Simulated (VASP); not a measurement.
# CoSi2 (Cm) in VASP: single point with PBEsol

Aim: the single point of CoSi2 with PBEsol.

Everything below comes from runs of VASP 6.6.1. Logs are shortened: lines on timing, memory, paths and dates and some standing lists are left out, and cuts for length are marked.

### Step 1. The cell of the first run

It takes space group Cm (No. 8, monoclinic). Conventional cell: a = 6.506 Å, b = 3.757 Å, c = 3.757 Å, α = 90.00°, β = 125.26°, γ = 90.00°. Within 2.7 Å of Co (site symmetry m) lie 8 Si at 2.05 to 2.57 Å. Within 2.7 Å of Si (site symmetry m) lie 4 Co at 2.05 to 2.57 Å and 4 Si at 2.44 to 2.68 Å. Within 3.0 Å of Si (site symmetry m) lie 4 Co at 2.30 Å and 6 Si at 2.44 to 2.89 Å.

### Step 2. Single point, PBEsol (atom 2 (Si) moved by (-0.225, -0.225) A along x and y)

The input, INCAR:

```
PREC = Accurate
ENCUT = 520
EDIFF = 1E-6
ISMEAR = 0
SIGMA = 0.15
LREAL = F
LASPH = T
NELM = 80
ALGO = Normal
ISIF = 2
LWAVE = F
LCHARG = T
GGA = PS
LELF = T
LVHAR = T
NBANDS = 16
```

The input, KPOINTS:

```
regular mesh
0
Gamma
  16 16 16
```

The input, POSCAR:

```
CoSi2
1.0
    0.0000000000      2.6562539604      2.6562539604
    2.6562539604      0.0000000000      2.6562539604
    2.6562539604      2.6562539604      0.0000000000
Co Si
1 2
Direct
    0.0000000000      0.0000000000      0.0000000000
    0.2500000000      0.2500000000      0.1652942439
    0.7500000000      0.7500000000      0.7500000000
```

Potentials or basis: VASP PAW PBE potentials, release 64 (Co, Si).

The run is started by

```bash
$ cat potpaw_PBE.64/Co/POTCAR potpaw_PBE.64/Si/POTCAR > POTCAR
$ mpirun -np 1 vasp_std > vasp.out
```

OUTCAR:

```text
PREC = Accurate
   ENCUT = 520
   EDIFF = 1E-6
   ISMEAR = 0
   LREAL = F
   LASPH = T
   NELM = 80
   ISIF = 2
   GGA = PS

 ion  position               nearest neighbor table
   1  0.000  0.000  0.000-   2 2.05   3 2.30   3 2.30   3 2.30   3 2.30   2 2.32   2 2.32   2 2.57

   2  0.250  0.250  0.165-   1 2.05   1 2.32   1 2.32   3 2.44   3 2.44   1 2.57   3 2.68   3 2.68
                             3 2.89   3 2.89
   3  0.750  0.750  0.750-   1 2.30   1 2.30   1 2.30   1 2.30   2 2.44   2 2.44   2 2.68   2 2.68
                             2 2.89   2 2.89

  LATTYP: Found a face centered cubic cell.
 ALAT       =     5.3125079208

  Lattice vectors:

 A1 = (   0.0000000000,   2.6562539604,   2.6562539604)
 A2 = (   2.6562539604,   0.0000000000,   2.6562539604)
 A3 = (   2.6562539604,   2.6562539604,   0.0000000000)

Analysis of symmetry for initial positions (statically):
=====================================================================
 Subroutine PRICEL returns:
 Original cell was already a primitive cell.

 Routine SETGRP: Setting up the symmetry group for a
 face centered cubic supercell.

 Subroutine GETGRP returns: Found  2 space group operations
 (whereof  2 operations were pure point group operations)
 out of a pool of 48 trial point group operations.

The static configuration has the point symmetry C_1h.

Analysis of symmetry for dynamics (positions and initial velocities):
=====================================================================
 Subroutine PRICEL returns:
 Original cell was already a primitive cell.

 Routine SETGRP: Setting up the symmetry group for a
 face centered cubic supercell.

 Subroutine GETGRP returns: Found  2 space group operations
 (whereof  2 operations were pure point group operations)
 out of a pool of 48 trial point group operations.

The dynamic configuration has the point symmetry C_1h.

 Subroutine INISYM returns: Found  2 space group operations
 (whereof  2 operations are pure point group operations),
 and found     1 'primitive' translations

----------------------------------------------------------------------------------------

                                     Primitive cell

  volume of cell :      37.4834

  direct lattice vectors                    reciprocal lattice vectors
     0.000000000  2.656253960  2.656253960    -0.188235013  0.188235013  0.188235013
     2.656253960  0.000000000  2.656253960     0.188235013 -0.188235013  0.188235013
     2.656253960  2.656253960  0.000000000     0.188235013  0.188235013 -0.188235013

  length of vectors
     3.756510376  3.756510376  3.756510376     0.326032607  0.326032607  0.326032607

  position of ions in fractional coordinates (direct lattice)
     0.000000000  0.000000000  0.000000000
     0.250000000  0.250000000  0.165294244
     0.750000000  0.750000000  0.750000000

  ion indices of the primitive-cell ions
   primitive index   ion index
                 1           1
                 2           2
                 3           3

----------------------------------------------------------------------------------------

 KPOINTS: regular mesh

Automatic generation of k-mesh.
 Grid dimensions read from file:
 generate k-points for:   16   16   16

 Generating k-lattice:

  Cartesian coordinates                     Fractional coordinates (reciprocal lattice)
    -0.011764688  0.011764688  0.011764688     0.062500000  0.000000000  0.000000000
     0.011764688 -0.011764688  0.011764688     0.000000000  0.062500000  0.000000000
     0.011764688  0.011764688 -0.011764688     0.000000000  0.000000000  0.062500000

  Length of vectors
     0.020377038  0.020377038  0.020377038

  Shift w.r.t. Gamma in fractional coordinates (k-lattice)
     0.000000000  0.000000000  0.000000000

 Subroutine IBZKPT returns following result:
 ===========================================

 Found   1098 irreducible k-points:

 Following reciprocal coordinates:
            Coordinates               Weight
  0.000000  0.000000  0.000000      1.000000
  0.062500  0.000000  0.000000      4.000000
  0.000000  0.000000  0.062500      2.000000
  0.062500  0.062500  0.062500      2.000000
  0.125000  0.000000  0.000000      4.000000
  0.000000  0.000000  0.125000      2.000000
[... 16 lines left out ...]
  0.500000  0.000000  0.000000      2.000000
  0.000000  0.000000  0.500000      1.000000
 [... further k-points ...]
   k-points           NKPTS =   1098   k-points in BZ     NKDIM =   1098   number of bands    NBANDS=     16
   number of dos      NEDOS =    301   number of ions     NIONS =      3
   total plane-waves  NPLWV =  21952
   dimension x,y,z NGX =    28 NGY =   28 NGZ =   28
   dimension x,y,z NGXF=    56 NGYF=   56 NGZF=   56
   ions per type =               1   2
   NGX,Y,Z   is equivalent  to a cutoff of  12.39, 12.39, 12.39 a.u.
   NGXF,Y,Z  is equivalent  to a cutoff of  24.78, 24.78, 24.78 a.u.
 SYSTEM =  unknown system
   PREC   = accura    normal or accurate (medium, high low for compatibility)
   ISTART =      0    job   : 0-new  1-cont  2-samecut
   ICHARG =      2    charge: 1-file 2-atom 10-const
   ISPIN  =      1    spin polarized calculation?
   LNONCOLLINEAR =      F non collinear calculations
   LSORBIT =      F    spin-orbit coupling
   LASPH  =      T    aspherical Exc in radial PAW
   ENCUT  =  520.0 eV  38.22 Ry    6.18 a.u.   6.98  6.98  6.98*2*pi/ulx,y,z
   NELM   =     80;   NELMIN=  2; NELMDL= -5     # of ELM steps
   EDIFF  = 0.1E-05   stopping-criterion for ELM
   LREAL  =      F    real-space projection
   EDIFFG = 0.1E-04   stopping-criterion for IOM
   NSW    =      0    number of steps for IOM
   IBRION =     -1    ionic relax: 0-MD 1-quasi-New 2-CG
   NFREE  =      0    steps in history (QN), initial steepest desc. (CG)
   ISIF   =      2    stress and relaxation
   ISYM   =      2    0-nonsym 1-usesym 2-fastsym
   POTIM  = 0.5000    time-step for ionic-motion
   TEBEG  =    0.0;   TEEND  =   0.0 temperature during run
   PSTRESS=    0.0 pullay stress
   NELECT =      17.0000    total number of electrons
   NUPDOWN=      -1.0000    fix difference up-down
   EMIN   =  10.00;   EMAX   =-10.00  energy-range for DOS
   EFERMI =   0.00;   METHOD = LEGACY
   ISMEAR =     0;   SIGMA  =   0.15  broadening in eV -4-tet -1-fermi 0-gaus
   EFERMI_NEDOS =   21; number of points for ismear=-14 and -15
   IALGO  =     38    algorithm
   IMIX   =      4    mixing-type and parameters
     AMIX     =   0.40;   BMIX     =  1.00
     AMIX_MAG =   1.60;   BMIX_MAG =  1.00
  volume/ion in A,a.u.               =      12.49        84.32
  Fermi-wavevector in a.u.,A,eV,Ry     =   1.257800  2.376897 21.525240  1.582061
  Thomas-Fermi vector in A             =   2.391441
   LORBIT       =      0    0 simple, 1 ext, 2 COOP (PROOUT), +10 PAW based schemes
   GGA     = PS    functional components
   LHFCALC =     F    Hartree Fock is set to
   AEXX    =    0.0000 exact exchange contribution
   IVDW    =     0    specifies the selected vdW correction
   LEPSILON=     F    determine dielectric tensor
   LRPA    =     F    only Hartree local field effects (RPA)
 non-spin polarized calculation
 Gauss-broadening in eV      SIGMA  =   0.15
  energy-cutoff  :      520.00
  volume of cell :       37.48
 maximum number of plane-waves:      1036
   NGX = 13   NGY = 13   NGZ = 13

 number of electron      17.0000005 magnetization

 Free energy of the ion-electron system (eV)
  ---------------------------------------------------
  ext. energy  EPLUGINS =         0.00000000
  ---------------------------------------------------
  free energy    TOTEN  =       -20.49402796 eV

  energy without entropy =      -20.48244003  energy(sigma->0) =      -20.48823399

 E-fermi :  10.3971     XC(G=0): -11.9486

 val. band max:       10.3949773773   @ k =   0.0625   0.0625   0.3125
 cond. band min:      10.3983893851   @ k =   0.5000   0.1250   0.0000
 fundamental gap:      0.0034120078
 Fermi energy:        10.3971371190

 k-point     1 :       0.0000    0.0000    0.0000
  band No.  band energies     occupation
      1      -3.0571      2.00000
      2       5.9076      2.00000
      3       5.9719      2.00000
      4       6.3385      2.00000
      5       8.2734      2.00000
      6       8.3882      2.00000
[... 8 lines left out ...]
     15      16.2512      0.00000
     16      17.2655      0.00000

 k-point     2 :       0.0625    0.0000    0.0000
  band No.  band energies     occupation
      1      -2.9968      2.00000
      2       5.7953      2.00000
      3       5.9941      2.00000
      4       6.3269      2.00000
      5       8.2555      2.00000
      6       8.3671      2.00000
[... 8 lines left out ...]
     15      16.1109      0.00000
     16      17.0228      0.00000

 k-point     3 :       0.0000    0.0000    0.0625
  band No.  band energies     occupation
      1      -2.9993      2.00000
      2       5.9131      2.00000
      3       5.9601      2.00000
      4       6.2163      2.00000
      5       8.2603      2.00000
      6       8.3815      2.00000
[... 8 lines left out ...]
     15      16.2956      0.00000
     16      17.0697      0.00000

 k-point     4 :       0.0625    0.0625    0.0625
  band No.  band energies     occupation
      1      -2.9958      2.00000
      2       5.8461      2.00000
      3       5.9413      2.00000
      4       6.3652      2.00000
      5       8.2405      2.00000
      6       8.3604      2.00000
[... 8 lines left out ...]
     15      15.9804      0.00000
     16      17.1678      0.00000
[... 324 lines left out ...]
 k-point    22 :       0.4375    0.4375    0.4375
  band No.  band energies     occupation
      1      -0.2362      2.00000
      2       1.6382      2.00000
      3       6.8521      2.00000
      4       7.0651      2.00000
      5       7.4334      2.00000
      6       8.1748      2.00000
[... 8 lines left out ...]
     15      20.3952      0.00000
     16      20.5339      0.00000

 k-point    23 :       0.5000    0.0000    0.0000
  band No.  band energies     occupation
      1       0.3028      2.00000
      2       0.8705      2.00000
      3       6.3040      2.00000
      4       6.8917      2.00000
      5       7.9005      2.00000
      6       8.4192      2.00000
[... 8 lines left out ...]
     15      21.0766      0.00000
     16      21.5281      0.00000

 k-point    24 :       0.0000    0.0000    0.5000
  band No.  band energies     occupation
      1      -0.3024      2.00000
      2       1.6047      2.00000
      3       5.9416      2.00000
      4       6.4085      2.00000
      5       8.4701      2.00000
      6       8.6467      2.00000
[... 8 lines left out ...]
     15      20.3312      0.00000
     16      22.0618      0.00000

 [... further k-points ...]

------------------------ aborting loop because EDIFF is reached ----------------------------------------

  FORCE on cell =-STRESS in cart. coord.  units (eV):
  Direction    XX          YY          ZZ          XY          YZ          ZX
  --------------------------------------------------------------------------------------
  -------------------------------------------------------------------------------------
  Total        1.6991039      1.6991039      1.3488618      0.9130771      2.3523095      2.3523095
  in kB       72.6259333     72.6259333     57.6553013     39.0282661    100.5463414    100.5463403
  external PRESSURE =      67.6357226 kB  Pullay stress =       0.0000000 kB

 VOLUME and BASIS-vectors are now :
 -----------------------------------------------------------------------------
  energy-cutoff  :      520.00
  volume of cell :       37.48
      direct lattice vectors                 reciprocal lattice vectors
     0.000000000  2.656253960  2.656253960    -0.188235013  0.188235013  0.188235013
     2.656253960  0.000000000  2.656253960     0.188235013 -0.188235013  0.188235013
     2.656253960  2.656253960  0.000000000     0.188235013  0.188235013 -0.188235013

 POSITION                                       TOTAL-FORCE (eV/Angst)
 -----------------------------------------------------------------------------------
      0.00000      0.00000      0.00000        -1.624900     -1.624900     -1.224846
      1.10313      1.10313      1.32813         2.330339      2.330339      1.206676
      3.98438      3.98438      3.98438        -0.705439     -0.705439      0.018170
 -----------------------------------------------------------------------------------
    total drift:                               -0.000025     -0.000025      0.000066

  FREE ENERGIE OF THE ION-ELECTRON SYSTEM (eV)
  ---------------------------------------------------
  free  energy   TOTEN  =       -20.4940279570 eV

  energy  without entropy=      -20.4824400301  energy(sigma->0) =      -20.48823399
```

Wall time 7.5 min (1 thread of Intel Xeon Platinum 8488C (Sapphire Rapids), shared host); peak memory 0.69 GiB.

What came out:

```yaml
Free_energy: -20.4940 eV
Pressure: 6.8 GPa
Largest_force: 3.510 eV/Å
Band_gap_on_the_k_mesh: zero (an odd number of electrons rules out a gap without spin polarisation)
```

Forces in eV/Å, atoms in the order of the input:
```
Co  -1.625 -1.625 -1.225
Si   2.330  2.330  1.207
Si  -0.705 -0.705  0.018
```

Caveat: the cell differs from its parent crystal (atom 2 (Si) moved by (-0.225, -0.225) A along x and y); the cell stands under pressure; the PAW data sets were made with another functional, which shifts forces and pressure a little; an odd number of electrons without spin polarisation forces a metal; a magnetic or distorted state may lie lower. Spin polarisation is off, so any magnetic state and its effect on volume and gap are missing.
